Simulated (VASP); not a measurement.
# Al2SiF2 (C2/m) in VASP: relaxation of cell and atoms with PBE

Aim: the relaxation of cell and atoms of Al2SiF2 with PBE.

All numbers are computed with VASP 6.6.1; they aren't measurements. Logs are shortened: lines on timing, memory, paths and dates and some standing lists are left out, and cuts for length are marked.

## 1. The cell of the first run

It takes space group C2/m (No. 12, monoclinic). The conventional cell has a = 5.684 Å, b = 5.480 Å, c = 5.361 Å, α = 90.00°, β = 106.84°, γ = 90.00°. Al (site symmetry 2) has 1 Al at 1.81 Å and 1 F at 1.83 Å within 2.4 Å. Within 3.6 Å of Si (site symmetry 2/m) lie 6 F at 2.74 to 3.29 Å and 4 Al at 2.83 Å. F (site symmetry 2/m) has 2 Al at 1.83 Å within 2.4 Å. F (site symmetry 2/m) has 2 F at 2.68 Å and 4 Si at 2.74 to 2.84 Å and 8 Al at 3.25 to 3.42 Å within 3.5 Å.

The cell was generated, and may not be a known phase.

## 2. Relaxation of cell and atoms, PBE

Contents of INCAR:

```
SYSTEM = Al2SiF2
ALGO = Normal
EDIFF = 1E-7
EDIFFG = -0.08
ENCUT = 600
GGA = PE
GGA_COMPAT = .FALSE.
IBRION = 2
ISIF = 3
ISMEAR = 0
LASPH = .TRUE.
LCHARG = .FALSE.
LREAL = .FALSE.
LWAVE = .FALSE.
NELM = 120
NELMIN = 4
NSW = 36
PREC = Accurate
SIGMA = 0.15
```

Contents of KPOINTS:

```
k-points
0
G
  3 3 3
  0 0 0
```

Contents of POSCAR:

```
Al2SiF2
1.0
    2.8422464300     -2.7401226100      0.0000000000
    2.8422464300      2.7401226100      0.0000000000
   -1.5531492400      0.0000000000      5.1312170100
Al Si F
2 1 2
Direct
    0.1651998900      0.8348001100      0.0000000000
    0.8348001100      0.1651998900      0.0000000000
    0.0000000000      0.0000000000      0.5000000000
    0.5000000000      0.5000000000      0.0000000000
    0.5000000000      0.5000000000      0.5000000000
```

Potentials or basis: VASP PAW PBE potentials, release 64 (Al, Si, F).

On the command line:

```sh
cat potpaw_PBE.64/Al/POTCAR potpaw_PBE.64/Si/POTCAR potpaw_PBE.64/F/POTCAR > POTCAR
mpirun -np 1 vasp_std > vasp.out
```

OUTCAR:

```text
SYSTEM = Al2SiF2
   EDIFF = 1E-7
   EDIFFG = -0.08
   ENCUT = 600
   GGA = PE
   IBRION = 2
   ISIF = 3
   ISMEAR = 0
   LASPH = .TRUE.
   LREAL = .FALSE.
   NELM = 120
   NELMIN = 4
   NSW = 36
   PREC = Accurate

 ion  position               nearest neighbor table
   1  0.165  0.835  0.000-   2 1.81   4 1.83   3 2.83   3 2.83   2 2.99   2 2.99
   2  0.835  0.165  0.000-   1 1.81   4 1.83   3 2.83   3 2.83   1 2.99   1 2.99
   3  0.000  0.000  0.500-   1 2.83   2 2.83   1 2.83   2 2.83
   4  0.500  0.500  0.000-   1 1.83   2 1.83
   5  0.500  0.500  0.500-

  LATTYP: Found a base centered monoclinic cell.
 ALAT       =     5.6844928600
 B/A-ratio  =     0.9640693295
 C/A-ratio  =     0.9431140238
 COS(beta)  =    -0.2897058470

  Lattice vectors:

 A1 = (   2.8422464300,  -2.7401226100,   0.0000000000)
 A2 = (   2.8422464300,   2.7401226100,   0.0000000000)
 A3 = (  -1.5531492400,   0.0000000000,   5.1312170100)

Analysis of symmetry for initial positions (statically):
=====================================================================
 Subroutine PRICEL returns:
 Original cell was already a primitive cell.

 Routine SETGRP: Setting up the symmetry group for a
 base centered monoclinic supercell.

 Subroutine GETGRP returns: Found  4 space group operations
 (whereof  4 operations were pure point group operations)
 out of a pool of  4 trial point group operations.

The static configuration has the point symmetry C_2h.

Analysis of symmetry for dynamics (positions and initial velocities):
=====================================================================
 Subroutine PRICEL returns:
 Original cell was already a primitive cell.

 Routine SETGRP: Setting up the symmetry group for a
 base centered monoclinic supercell.

 Subroutine GETGRP returns: Found  4 space group operations
 (whereof  4 operations were pure point group operations)
 out of a pool of  4 trial point group operations.

The dynamic configuration has the point symmetry C_2h.

 Subroutine INISYM returns: Found  4 space group operations
 (whereof  4 operations are pure point group operations),
 and found     1 'primitive' translations

----------------------------------------------------------------------------------------

                                     Primitive cell

  volume of cell :      79.9249

  direct lattice vectors                    reciprocal lattice vectors
     2.842246430 -2.740122610  0.000000000     0.175917188 -0.182473586  0.053247728
     2.842246430  2.740122610  0.000000000     0.175917188  0.182473586  0.053247728
    -1.553149240  0.000000000  5.131217010     0.000000000  0.000000000  0.194885540

  length of vectors
     3.947991475  3.947991475  5.361124935     0.258995728  0.258995728  0.194885540

  position of ions in fractional coordinates (direct lattice)
     0.165199890  0.834800110  0.000000000
     0.834800110  0.165199890  0.000000000
     0.000000000  0.000000000  0.500000000
     0.500000000  0.500000000  0.000000000
     0.500000000  0.500000000  0.500000000

  ion indices of the primitive-cell ions
   primitive index   ion index
                 1           1
                 2           2
                 3           3
                 4           4
                 5           5

----------------------------------------------------------------------------------------

 KPOINTS: k-points

Automatic generation of k-mesh.
 Grid dimensions read from file:
 generate k-points for:    3    3    3

 Generating k-lattice:

  Cartesian coordinates                     Fractional coordinates (reciprocal lattice)
     0.058639063 -0.060824529  0.017749243     0.333333333  0.000000000  0.000000000
     0.058639063  0.060824529  0.017749243     0.000000000  0.333333333  0.000000000
     0.000000000  0.000000000  0.064961847     0.000000000  0.000000000  0.333333333

  Length of vectors
     0.086331909  0.086331909  0.064961847

  Shift w.r.t. Gamma in fractional coordinates (k-lattice)
     0.000000000  0.000000000  0.000000000

 Subroutine IBZKPT returns following result:
 ===========================================

 Found     10 irreducible k-points:

 Following reciprocal coordinates:
            Coordinates               Weight
  0.000000  0.000000  0.000000      1.000000
  0.333333  0.000000 -0.000000      4.000000
  0.333333  0.333333 -0.000000      2.000000
 -0.333333  0.333333  0.000000      2.000000
  0.000000  0.000000  0.333333      2.000000
  0.333333  0.000000  0.333333      4.000000
 -0.333333 -0.000000  0.333333      4.000000
  0.333333  0.333333  0.333333      2.000000
 -0.333333  0.333333  0.333333      4.000000
 -0.333333 -0.333333  0.333333      2.000000
   k-points           NKPTS =     10   k-points in BZ     NKDIM =     10   number of bands    NBANDS=     16
   number of dos      NEDOS =    301   number of ions     NIONS =      5
   total plane-waves  NPLWV =  49152
   dimension x,y,z NGX =    32 NGY =   32 NGZ =   48
   dimension x,y,z NGXF=    64 NGYF=   64 NGZF=   96
   ions per type =               2   1   2
   NGX,Y,Z   is equivalent  to a cutoff of  13.47, 13.47, 14.88 a.u.
   NGXF,Y,Z  is equivalent  to a cutoff of  26.95, 26.95, 29.77 a.u.
 SYSTEM =  Al2SiF2
   PREC   = accura    normal or accurate (medium, high low for compatibility)
   ISTART =      0    job   : 0-new  1-cont  2-samecut
   ICHARG =      2    charge: 1-file 2-atom 10-const
   ISPIN  =      1    spin polarized calculation?
   LNONCOLLINEAR =      F non collinear calculations
   LSORBIT =      F    spin-orbit coupling
   LASPH  =      T    aspherical Exc in radial PAW
   ENCUT  =  600.0 eV  44.10 Ry    6.64 a.u.   7.89  7.89 10.71*2*pi/ulx,y,z
   NELM   =    120;   NELMIN=  4; NELMDL= -5     # of ELM steps
   EDIFF  = 0.1E-06   stopping-criterion for ELM
   LREAL  =      F    real-space projection
   EDIFFG = -.8E-01   stopping-criterion for IOM
   NSW    =     36    number of steps for IOM
   IBRION =      2    ionic relax: 0-MD 1-quasi-New 2-CG
   NFREE  =      1    steps in history (QN), initial steepest desc. (CG)
   ISIF   =      3    stress and relaxation
   ISYM   =      2    0-nonsym 1-usesym 2-fastsym
   POTIM  = 0.5000    time-step for ionic-motion
   TEBEG  =    0.0;   TEEND  =   0.0 temperature during run
   PSTRESS=    0.0 pullay stress
   NELECT =      24.0000    total number of electrons
   NUPDOWN=      -1.0000    fix difference up-down
   EMIN   =  10.00;   EMAX   =-10.00  energy-range for DOS
   EFERMI =   0.00;   METHOD = LEGACY
   ISMEAR =     0;   SIGMA  =   0.15  broadening in eV -4-tet -1-fermi 0-gaus
   EFERMI_NEDOS =   21; number of points for ismear=-14 and -15
   IALGO  =     38    algorithm
   IMIX   =      4    mixing-type and parameters
     AMIX     =   0.40;   BMIX     =  1.00
     AMIX_MAG =   1.60;   BMIX_MAG =  1.00
  volume/ion in A,a.u.               =      15.98       107.87
  Fermi-wavevector in a.u.,A,eV,Ry     =   1.096271  2.071652 16.351616  1.201810
  Thomas-Fermi vector in A             =   2.232610
   LORBIT       =      0    0 simple, 1 ext, 2 COOP (PROOUT), +10 PAW based schemes
   GGA     = PE    functional components
   LHFCALC =     F    Hartree Fock is set to
   AEXX    =    0.0000 exact exchange contribution
   IVDW    =     0    specifies the selected vdW correction
   LEPSILON=     F    determine dielectric tensor
   LRPA    =     F    only Hartree local field effects (RPA)
 conjugate gradient relaxation of ions
 non-spin polarized calculation
 Gauss-broadening in eV      SIGMA  =   0.15
  energy-cutoff  :      600.00
  volume of cell :       79.92
 maximum number of plane-waves:      2679
   NGX = 15   NGY = 15   NGZ = 21

--------------------------------------- Ionic step        1  -------------------------------------------

 number of electron      23.9999987 magnetization

 Free energy of the ion-electron system (eV)
  ---------------------------------------------------
  ext. energy  EPLUGINS =         0.00000000
  ---------------------------------------------------
  free energy    TOTEN  =       -15.52726674 eV

  energy without entropy =      -15.48922596  energy(sigma->0) =      -15.50824635

------------------------ aborting loop because EDIFF is reached ----------------------------------------

  FORCE on cell =-STRESS in cart. coord.  units (eV):
  Direction    XX          YY          ZZ          XY          YZ          ZX
  --------------------------------------------------------------------------------------
  -------------------------------------------------------------------------------------
  Total        0.4691246     23.9090969     -2.4314578      0.0000000      0.0000000      0.9199647
  in kB        9.4040877    479.2825867    -48.7410879      0.0000000      0.0000000     18.4416446
  external PRESSURE =     146.6485288 kB  Pullay stress =       0.0000000 kB
[... 98 lines left out ...]
  FREE ENERGIE OF THE ION-ELECTRON SYSTEM (eV)
  ---------------------------------------------------
  free  energy   TOTEN  =       -19.1112367870 eV

  energy  without entropy=      -19.0907991292  energy(sigma->0) =      -19.10101796

 E-fermi :   3.8059     XC(G=0):  -9.1570

 val. band max:        3.7345370640   @ k =  -0.3333   0.3333   0.0000
 cond. band min:       3.8367422435   @ k =   0.0000   0.0000   0.0000
 fundamental gap:      0.1022051795
 Fermi energy:         3.8059285845

 k-point     1 :       0.0000    0.0000    0.0000
  band No.  band energies     occupation
      1     -21.6334      2.00000
      2     -17.4005      2.00000
      3      -5.0628      2.00000
      4      -4.6533      2.00000
      5      -2.9712      2.00000
      6      -2.7294      2.00000
[... 8 lines left out ...]
     15       6.0836      0.00000
     16       7.2886      0.00000
[... 154 lines left out ...]
  band No.  band energies     occupation
      1     -21.6122      2.00000
      2     -17.4037      2.00000
      3      -5.4169      2.00000
      4      -4.1746      2.00000
      5      -2.5928      2.00000
      6      -2.5106      2.00000
[... 8 lines left out ...]
     15       5.5719      0.00000
     16       9.2487      0.00000

[... ionic steps 4 to 13 ...]

--------------------------------------- Ionic step       14  -------------------------------------------

 number of electron      24.0000009 magnetization

------------------------ aborting loop because EDIFF is reached ----------------------------------------

  FORCE on cell =-STRESS in cart. coord.  units (eV):
  Direction    XX          YY          ZZ          XY          YZ          ZX
  --------------------------------------------------------------------------------------
  -------------------------------------------------------------------------------------
  Total       -0.3138332     -0.0894432     -0.7110890      0.0000000      0.0000000      0.0761375
  in kB       -6.2533540     -1.7822210    -14.1689635      0.0000000      0.0000000      1.5170953
  external PRESSURE =      -7.4015128 kB  Pullay stress =       0.0000000 kB
[... 63 lines left out ...]
  energy  without entropy=      -20.3309943792  energy(sigma->0) =      -20.34164772

--------------------------------------- Ionic step       16  -------------------------------------------

 number of electron      24.0000005 magnetization

 Free energy of the ion-electron system (eV)
  ---------------------------------------------------
  ext. energy  EPLUGINS =         0.00000000
  ---------------------------------------------------
  free energy    TOTEN  =       -20.35402825 eV

  energy without entropy =      -20.33507264  energy(sigma->0) =      -20.34455045

 E-fermi :   4.8354     XC(G=0):  -9.6136

 val. band max:        4.7573159640   @ k =   0.3333   0.3333   0.3333
 cond. band min:       4.8455946289   @ k =  -0.3333   0.3333   0.0000
 fundamental gap:      0.0882786648
 Fermi energy:         4.8353595012

 k-point     1 :       0.0000    0.0000    0.0000
  band No.  band energies     occupation
      1     -21.0401      2.00000
      2     -16.9894      2.00000
      3      -4.4556      2.00000
      4      -3.8447      2.00000
      5      -2.6072      2.00000
      6      -2.2154      2.00000
[... 8 lines left out ...]
     15       7.5418      0.00000
     16       8.2824      0.00000
[... 201 lines left out ...]
  FREE ENERGIE OF THE ION-ELECTRON SYSTEM (eV)
  ---------------------------------------------------
  free  energy   TOTEN  =       -20.3540282537 eV

  energy  without entropy=      -20.3350726415  energy(sigma->0) =      -20.34455045

 reached required accuracy - stopping structural energy minimisation
```

Run time: 2.2 min. Hardware: 1 thread of Intel Xeon 8481C, shared host; peak memory 0.22 GiB.

What came out:

```
Free energy                           : -20.3540 eV
Relaxed volume                        : 15.82 Å³/atom
Relaxed cell                          : a = 4.242 Å, b = 4.242 Å, c = 4.729 Å, α = 100.62°, β = 100.62°, γ = 103.20°
Space group after relaxing (to 0.1 Å) : C2/m (No. 12)
Pressure after relaxing               : 0.1 GPa
Largest force after relaxing          : 0.049 eV/Å
Band gap on the k mesh                : zero (bands 12 and 13 overlap by 1.50 eV)
```

Forces on the atoms (eV/Å):
```
Al   0.000 -0.049  0.000
Al   0.000  0.049  0.000
Si   0.000  0.000  0.000
F    0.000  0.000  0.000
F    0.000  0.000  0.000
```

Final structure:
```xyz
5
Lattice="2.6348 -3.3240 0.0093 2.6348 3.3240 0.0093 -1.4194 0.0000 4.5109" Properties=species:S:1:pos:R:3 pbc="T T T"
Al    2.6348    1.7893    0.0093
Al    2.6348   -1.7893    0.0093
Si    1.9251   -3.3240    2.2647
F     2.6348    0.0000    0.0093
F     1.9251    0.0000    2.2647
```

Levels at points of the mesh, in eV from the Fermi level:
```
           k point  band 8  band 9  band 10  band 11  band 12  band 13  band 14  band 15  band 16
(0.00, 0.00, 0.00)   -3.38   -2.60    -2.55    -1.32    -0.86    -0.43     2.40     2.71     3.45
```

Caveat: the k points lie up to 0.52 Å⁻¹ apart in the final cell, too coarse for converged energies and pressures of a metal; the relaxation stopped at a loose force limit of 0.08 eV/Å, so its end isn't a converged minimum.

The gap in the log of VASP goes by the Fermi energy; the results here count the filled bands.